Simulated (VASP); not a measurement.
# Lu (Fm-3m) in VASP: further runs

The runs below take Lu through single point, with PBE.

Program: VASP 6.6.1. These are calculated values, not measurements. Logs are shortened: lines on timing, memory, paths and dates and some standing lists are left out, and cuts for length are marked.

## 1. The cell of the first run

Symmetry: Fm-3m, No. 225, cubic system. Conventional cell: a = 4.847 Å, b = 4.847 Å, c = 4.847 Å, α = 90.00°, β = 90.00°, γ = 90.00°. Lu (site symmetry m-3m) has 12 Lu at 3.43 Å within 4.5 Å.

This isn't the form of Lu at room conditions, which is hcp.

## 2. Single point, PBE (28.46 Å³/atom)

File INCAR:

```
ALGO = Normal ; EDIFF = 1E-6
ENCUT = 600 ; GGA = PE
GGA_COMPAT = F ; ISIF = 2
ISMEAR = 0 ; LASPH = T
LCHARG = T ; LELF = T
LREAL = F ; LVHAR = T
LWAVE = F ; NBANDS = 18
NELM = 120 ; PREC = Accurate
SIGMA = 0.05
```

File KPOINTS:

```
k-points
0
Gamma
  8 8 8
```

File POSCAR:

```
Lu
1.0
    0.0000000000      2.4233971546      2.4233971546
    2.4233971546      0.0000000000      2.4233971546
    2.4233971546      2.4233971546      0.0000000000
Lu
1
Direct
    0.0000000000      0.0000000000      0.0000000000
```

Potentials or basis: VASP PAW PBE potentials, release 64 (Lu).

Command:

```bash
cat potpaw_PBE.64/Lu/POTCAR > POTCAR
mpirun -np 1 vasp_std > vasp.out
```

OUTCAR:

```text
EDIFF = 1E-6
   ENCUT = 600
   GGA = PE
   ISIF = 2
   ISMEAR = 0
   LASPH = T
   LREAL = F
   NELM = 120
   PREC = Accurate

 ion  position               nearest neighbor table
   1  0.000  0.000  0.000-

  LATTYP: Found a face centered cubic cell.
 ALAT       =     4.8467943092

  Lattice vectors:

 A1 = (   0.0000000000,   2.4233971546,   2.4233971546)
 A2 = (   2.4233971546,   0.0000000000,   2.4233971546)
 A3 = (   2.4233971546,   2.4233971546,   0.0000000000)

Analysis of symmetry for initial positions (statically):
=====================================================================
 Subroutine PRICEL returns:
 Original cell was already a primitive cell.

 Routine SETGRP: Setting up the symmetry group for a
 face centered cubic supercell.

 Subroutine GETGRP returns: Found 48 space group operations
 (whereof 48 operations were pure point group operations)
 out of a pool of 48 trial point group operations.

The static configuration has the point symmetry O_h .

Analysis of symmetry for dynamics (positions and initial velocities):
=====================================================================
 Subroutine PRICEL returns:
 Original cell was already a primitive cell.

 Routine SETGRP: Setting up the symmetry group for a
 face centered cubic supercell.

 Subroutine GETGRP returns: Found 48 space group operations
 (whereof 48 operations were pure point group operations)
 out of a pool of 48 trial point group operations.

The dynamic configuration has the point symmetry O_h .

 Subroutine INISYM returns: Found 48 space group operations
 (whereof 48 operations are pure point group operations),
 and found     1 'primitive' translations

----------------------------------------------------------------------------------------

                                     Primitive cell

  volume of cell :      28.4645

  direct lattice vectors                    reciprocal lattice vectors
     0.000000000  2.423397155  2.423397155    -0.206321939  0.206321939  0.206321939
     2.423397155  0.000000000  2.423397155     0.206321939 -0.206321939  0.206321939
     2.423397155  2.423397155  0.000000000     0.206321939  0.206321939 -0.206321939

  length of vectors
     3.427201123  3.427201123  3.427201123     0.357360081  0.357360081  0.357360081

  position of ions in fractional coordinates (direct lattice)
     0.000000000  0.000000000  0.000000000

[... 70 lines left out ...]
   LNONCOLLINEAR =      F non collinear calculations
   LSORBIT =      F    spin-orbit coupling
   LASPH  =      T    aspherical Exc in radial PAW
   ENCUT  =  600.0 eV  44.10 Ry    6.64 a.u.   6.84  6.84  6.84*2*pi/ulx,y,z
   NELM   =    120;   NELMIN=  2; NELMDL= -5     # of ELM steps
   EDIFF  = 0.1E-05   stopping-criterion for ELM
   LREAL  =      F    real-space projection
   EDIFFG = 0.1E-04   stopping-criterion for IOM
   NSW    =      0    number of steps for IOM
   IBRION =     -1    ionic relax: 0-MD 1-quasi-New 2-CG
   NFREE  =      0    steps in history (QN), initial steepest desc. (CG)
   ISIF   =      2    stress and relaxation
   ISYM   =      2    0-nonsym 1-usesym 2-fastsym
   POTIM  = 0.5000    time-step for ionic-motion
   TEBEG  =    0.0;   TEEND  =   0.0 temperature during run
   PSTRESS=    0.0 pullay stress
   NELECT =      25.0000    total number of electrons
   NUPDOWN=      -1.0000    fix difference up-down
   EMIN   =  10.00;   EMAX   =-10.00  energy-range for DOS
   EFERMI =   0.00;   METHOD = LEGACY
   ISMEAR =     0;   SIGMA  =   0.05  broadening in eV -4-tet -1-fermi 0-gaus
   EFERMI_NEDOS =   21; number of points for ismear=-14 and -15
   IALGO  =     38    algorithm
   IMIX   =      4    mixing-type and parameters
     AMIX     =   0.40;   BMIX     =  1.00
     AMIX_MAG =   1.60;   BMIX_MAG =  1.00
  volume/ion in A,a.u.               =      28.46       192.09
  Fermi-wavevector in a.u.,A,eV,Ry     =   1.567786  2.962687 33.442499  2.457954
  Thomas-Fermi vector in A             =   2.669914
   LORBIT       =      0    0 simple, 1 ext, 2 COOP (PROOUT), +10 PAW based schemes
   GGA     = PE    functional components
   LHFCALC =     F    Hartree Fock is set to
   AEXX    =    0.0000 exact exchange contribution
   IVDW    =     0    specifies the selected vdW correction
   LEPSILON=     F    determine dielectric tensor
   LRPA    =     F    only Hartree local field effects (RPA)
 non-spin polarized calculation
 Gauss-broadening in eV      SIGMA  =   0.05
  energy-cutoff  :      600.00
  volume of cell :       28.46
 maximum number of plane-waves:       960
   NGX = 13   NGY = 13   NGZ = 13

 number of electron      25.0000005 magnetization

 Free energy of the ion-electron system (eV)
  ---------------------------------------------------
  ext. energy  EPLUGINS =         0.00000000
  ---------------------------------------------------
  free energy    TOTEN  =        -4.48036381 eV

  energy without entropy =       -4.47869643  energy(sigma->0) =       -4.47953012

 E-fermi :   2.4055     XC(G=0): -10.7688

 val. band max:        2.3045942483   @ k =   0.3750   0.2500   0.0000
 cond. band min:       2.4450720894   @ k =   0.5000   0.2500   0.1250
 fundamental gap:      0.1404778411
 Fermi energy:         2.4054782377

 k-point     1 :       0.0000    0.0000    0.0000
  band No.  band energies     occupation
      1     -53.7904      2.00000
      2     -24.2015      2.00000
      3     -24.2015      2.00000
      4     -24.2015      2.00000
      5      -3.7670      2.00000
      6      -2.6171      2.00000
[... 481 lines left out ...]
      5      -2.5766      2.00000
      6      -2.5744      2.00000
[... 10 lines left out ...]
     17       9.7387      0.00000
     18       9.9784      0.00000

 [... further k-points ...]

------------------------ aborting loop because EDIFF is reached ----------------------------------------

  FORCE on cell =-STRESS in cart. coord.  units (eV):
  Direction    XX          YY          ZZ          XY          YZ          ZX
  --------------------------------------------------------------------------------------
  -------------------------------------------------------------------------------------
  Total        0.0585755      0.0585755      0.0585755      0.0000000      0.0000000      0.0000000
  in kB        3.2970269      3.2970269      3.2970269      0.0000000      0.0000000      0.0000000
  external PRESSURE =       3.2970269 kB  Pullay stress =       0.0000000 kB

 VOLUME and BASIS-vectors are now :
 -----------------------------------------------------------------------------
  energy-cutoff  :      600.00
  volume of cell :       28.46
      direct lattice vectors                 reciprocal lattice vectors
     0.000000000  2.423397155  2.423397155    -0.206321939  0.206321939  0.206321939
     2.423397155  0.000000000  2.423397155     0.206321939 -0.206321939  0.206321939
     2.423397155  2.423397155  0.000000000     0.206321939  0.206321939 -0.206321939

 POSITION                                       TOTAL-FORCE (eV/Angst)
 -----------------------------------------------------------------------------------
      0.00000      0.00000      0.00000        -0.000000      0.000000     -0.000000
 -----------------------------------------------------------------------------------
    total drift:                               -0.000000     -0.000000     -0.000000

  FREE ENERGIE OF THE ION-ELECTRON SYSTEM (eV)
  ---------------------------------------------------
  free  energy   TOTEN  =        -4.4803638140 eV

  energy  without entropy=       -4.4786964334  energy(sigma->0) =       -4.47953012
```

OSZICAR:

```text
N       E                     dE             d eps       ncg     rms          rms(c)
DAV:   1     0.838614424887E+02    0.83861E+02   -0.11010E+04  1308   0.499E+03
DAV:   2     0.132457845345E+01   -0.82537E+02   -0.80913E+02  1078   0.365E+02
DAV:   3    -0.433506787817E+01   -0.56596E+01   -0.56216E+01  1200   0.735E+01
DAV:   4    -0.456113152121E+01   -0.22606E+00   -0.22523E+00  1496   0.120E+01
DAV:   5    -0.456456889371E+01   -0.34374E-02   -0.34365E-02  1206   0.131E+00    0.338E+00
DAV:   6    -0.449710857592E+01    0.67460E-01   -0.20005E-01  1666   0.707E+00    0.155E+00
DAV:   7    -0.448165101113E+01    0.15458E-01   -0.30470E-02  1372   0.133E+00    0.327E-01
DAV:   8    -0.448023390898E+01    0.14171E-02   -0.45005E-03  1652   0.660E-01    0.897E-02
DAV:   9    -0.448036405628E+01   -0.13015E-03   -0.45499E-04  1248   0.253E-01    0.507E-02
DAV:  10    -0.448036293662E+01    0.11197E-05   -0.75541E-05  1396   0.731E-02    0.880E-03
DAV:  11    -0.448036381397E+01   -0.87735E-06   -0.29334E-06  1042   0.153E-02
   1 F= -.44803638E+01 E0= -.44795301E+01  d E =-.166738E-02
```

Wall time 19 s (1 thread of Intel Xeon (Emerald Rapids), shared host); peak memory 0.18 GiB.

Results:

| Quantity | Value |
| --- | --- |
| Free energy | -4.4804 eV |
| Pressure | 0.3 GPa |
| Band gap on the k mesh | zero (an odd number of electrons rules out a gap without spin polarisation) |

Levels at points of the mesh, in eV from the Fermi level:
```csv
k point,band 10,band 11,band 12,band 13,band 14,band 15
"(0.00, 0.00, 0.00)",-4.89,-4.89,-4.89,2.24,2.24,2.24
"(0.50, 0.00, 0.00)",-4.91,-4.88,-2.66,0.34,2.02,2.02
"(0.50, 0.50, 0.00)",-4.92,-4.91,-2.12,-0.89,1.97,6.52
```

Caveat: spin-orbit coupling is left out, which moves the levels of the heavy elements.

## 3. Single point, PBE (29.39 Å³/atom)

This run uses another cell than the first one, of 29.39 Å³/atom.

File INCAR:

```
SYSTEM = Lu
ALGO     = Normal         ! electronic algorithm
EDIFF    = 1E-6           ! SCF threshold, eV
ENCUT    = 600            ! plane-wave cutoff, eV
GGA      = PE             ! functional
GGA_COMPAT= .FALSE.      
ISIF     = 2              ! what is computed and relaxed
ISMEAR   = 0              ! smearing method
LASPH    = .TRUE.         ! aspherical terms in the spheres
LCHARG   = .FALSE.        ! write CHGCAR
LREAL    = .FALSE.        ! projectors in reciprocal space
LWAVE    = .FALSE.        ! write WAVECAR
NBANDS   = 18             ! bands
NELM     = 120            ! most SCF steps
PREC     = Accurate       ! precision mode
SIGMA    = 0.05           ! smearing width, eV
```

File KPOINTS:

```
k-points
0
G
  8 8 8
  0 0 0
```

File POSCAR:

```
Lu
1.0
    0.0000000000      2.4494204477      2.4494204477
    2.4494204477      0.0000000000      2.4494204477
    2.4494204477      2.4494204477      0.0000000000
Lu
1
Direct
    0.0000000000      0.0000000000      0.0000000000
```

Potentials or basis: VASP PAW PBE potentials, release 64 (Lu).

Command:

```bash
cat potpaw_PBE.64/Lu/POTCAR > POTCAR
mpirun -np 1 vasp_std > vasp.out
```

OUTCAR:

```text
SYSTEM = Lu
   EDIFF = 1E-6
   ENCUT = 600
   GGA = PE
   ISIF = 2
   ISMEAR = 0
   LASPH = .TRUE.
   LREAL = .FALSE.
   NELM = 120
   PREC = Accurate

 ion  position               nearest neighbor table
   1  0.000  0.000  0.000-

  LATTYP: Found a face centered cubic cell.
 ALAT       =     4.8988408954

  Lattice vectors:

 A1 = (   0.0000000000,   2.4494204477,   2.4494204477)
 A2 = (   2.4494204477,   0.0000000000,   2.4494204477)
 A3 = (   2.4494204477,   2.4494204477,   0.0000000000)

Analysis of symmetry for initial positions (statically):
=====================================================================
 Subroutine PRICEL returns:
 Original cell was already a primitive cell.

 Routine SETGRP: Setting up the symmetry group for a
 face centered cubic supercell.

 Subroutine GETGRP returns: Found 48 space group operations
 (whereof 48 operations were pure point group operations)
 out of a pool of 48 trial point group operations.

[... 154 lines left out ...]
  ext. energy  EPLUGINS =         0.00000000
  ---------------------------------------------------
  free energy    TOTEN  =        -4.47843918 eV

  energy without entropy =       -4.47621678  energy(sigma->0) =       -4.47732798

 E-fermi :   2.2679     XC(G=0): -10.6163

 val. band max:        2.2121352930   @ k =   0.3750   0.2500   0.0000
 cond. band min:       2.2961763549   @ k =   0.5000   0.1250   0.0000
 fundamental gap:      0.0840410619
 Fermi energy:         2.2678559044

 k-point     1 :       0.0000    0.0000    0.0000
  band No.  band energies     occupation
      1     -53.9916      2.00000
      2     -24.4220      2.00000
      3     -24.4220      2.00000
      4     -24.4220      2.00000
      5      -3.8103      2.00000
      6      -2.7961      2.00000
[... 481 lines left out ...]
      5      -2.7587      2.00000
      6      -2.7574      2.00000
[... 10 lines left out ...]
     17       9.3783      0.00000
     18       9.5651      0.00000

 [... further k-points ...]

------------------------ aborting loop because EDIFF is reached ----------------------------------------

  FORCE on cell =-STRESS in cart. coord.  units (eV):
  Direction    XX          YY          ZZ          XY          YZ          ZX
  --------------------------------------------------------------------------------------
  -------------------------------------------------------------------------------------
  Total       -0.1809861     -0.1809861     -0.1809861      0.0000000      0.0000000      0.0000000
  in kB       -9.8658799     -9.8658799     -9.8658799      0.0000000      0.0000000      0.0000000
  external PRESSURE =      -9.8658799 kB  Pullay stress =       0.0000000 kB

 VOLUME and BASIS-vectors are now :
 -----------------------------------------------------------------------------
  energy-cutoff  :      600.00
  volume of cell :       29.39
      direct lattice vectors                 reciprocal lattice vectors
     0.000000000  2.449420448  2.449420448    -0.204129920  0.204129920  0.204129920
     2.449420448  0.000000000  2.449420448     0.204129920 -0.204129920  0.204129920
     2.449420448  2.449420448  0.000000000     0.204129920  0.204129920 -0.204129920

 POSITION                                       TOTAL-FORCE (eV/Angst)
 -----------------------------------------------------------------------------------
      0.00000      0.00000      0.00000        -0.000000      0.000000     -0.000000
 -----------------------------------------------------------------------------------
    total drift:                               -0.000000     -0.000000     -0.000000

  FREE ENERGIE OF THE ION-ELECTRON SYSTEM (eV)
  ---------------------------------------------------
  free  energy   TOTEN  =        -4.4784391840 eV

  energy  without entropy=       -4.4762167768  energy(sigma->0) =       -4.47732798
```

OSZICAR:

```text
N       E                     dE             d eps       ncg     rms          rms(c)
DAV:   1     0.913723932039E+02    0.91372E+02   -0.11285E+04  1300   0.504E+03
DAV:   2     0.216954287492E+01   -0.89203E+02   -0.87072E+02  1086   0.386E+02
DAV:   3    -0.430078590974E+01   -0.64703E+01   -0.64209E+01  1166   0.780E+01
DAV:   4    -0.455621291753E+01   -0.25543E+00   -0.25429E+00  1518   0.125E+01
DAV:   5    -0.456085340156E+01   -0.46405E-02   -0.46370E-02  1232   0.153E+00    0.340E+00
DAV:   6    -0.449551942507E+01    0.65334E-01   -0.18867E-01  1660   0.660E+00    0.158E+00
DAV:   7    -0.447961491547E+01    0.15905E-01   -0.31811E-02  1378   0.136E+00    0.319E-01
DAV:   8    -0.447829794490E+01    0.13170E-02   -0.42251E-03  1658   0.692E-01    0.839E-02
DAV:   9    -0.447843796085E+01   -0.14002E-03   -0.37538E-04  1290   0.235E-01    0.441E-02
DAV:  10    -0.447843910157E+01   -0.11407E-05   -0.57828E-05  1398   0.600E-02    0.514E-03
DAV:  11    -0.447843918404E+01   -0.82470E-07   -0.18748E-06   974   0.110E-02
   1 F= -.44784392E+01 E0= -.44773280E+01  d E =-.222241E-02
```

It took 15 s on 1 thread of Intel Xeon (Emerald Rapids), shared host; peak memory 0.18 GiB.

Results:

```yaml
Free_energy: -4.4784 eV
Pressure: -1.0 GPa
Band_gap_on_the_k_mesh: zero (an odd number of electrons rules out a gap without spin polarisation)
```

Levels at points of the mesh, in eV from the Fermi level:
```tsv
k point	band 9	band 10	band 11	band 12	band 13	band 14	band 15	band 16
(0.00, 0.00, 0.00)	-5.02	-4.94	-4.94	-4.94	2.22	2.22	2.22	4.57
(0.50, 0.00, 0.00)	-4.96	-4.96	-4.94	-2.60	0.26	2.01	2.01	6.31
(0.50, 0.50, 0.00)	-4.97	-4.97	-4.96	-2.03	-0.82	1.84	6.33	6.82
```

Caveat: spin-orbit coupling is left out, which moves the levels of the heavy elements.

The gap in the log of VASP goes by the Fermi energy; the results here count the filled bands.